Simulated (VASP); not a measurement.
# BN: single point with PBE+D3(BJ)

Crystal: BN.

```
CELL_PARAMETERS angstrom
2.48833 0.00000 0.00000
-1.24416 2.15496 0.00000
0.00000 0.00000 5.70947
ATOMIC_POSITIONS crystal
B 0.33333 0.66667 0.00000
B 0.66667 0.33333 0.50000
N 0.66667 0.33333 0.00000
N 0.33333 0.66667 0.50000
```

```yaml
Program: VASP 6.6.1
Task: single point
Functional: PBE
Dispersion: D3(BJ)
Potentials_or_basis: VASP PAW PBE potentials, release 64 (B, N)
Cutoff: 600 eV
k_mesh: 12 × 12 × 4
Occupations: gaussian, width 0.01 eV
Spin: no spin polarisation
```

```
Pressure                   : 9.4 GPa
Band gap on the k mesh     : 4.10 eV (least direct gap 4.33 eV)
Dispersion energy per atom : -0.171 eV
```

Stress tensor (GPa, compression positive):
```
9.46 0.00 0.00
0.00 9.46 0.00
0.00 0.00 9.20
```

Levels at points of the mesh, in eV from the valence-band top:
```csv
k point,band 5,band 6,band 7,band 8,band 9,band 10,band 11,band 12
"(0.00, 0.00, 0.00)",-1.44,-1.44,-1.29,-1.29,6.51,11.47,11.47,11.85
"(0.50, 0.00, 0.00)",-4.34,-4.11,-2.21,-0.20,4.13,6.54,9.81,9.90
"(0.00, 0.00, 0.50)",-1.37,-1.37,-1.37,-1.37,9.67,9.67,11.65,11.65
"(0.50, 0.00, 0.50)",-4.23,-4.23,-1.05,-1.05,4.66,4.66,10.12,10.12
```

Run time: 24 s on 1 thread of Intel(R) Xeon(R) Processor (Emerald Rapids), on a shared host, peak memory 0.17 GiB.

Caveat: the cell stands under pressure. A k mesh can miss the band edges.
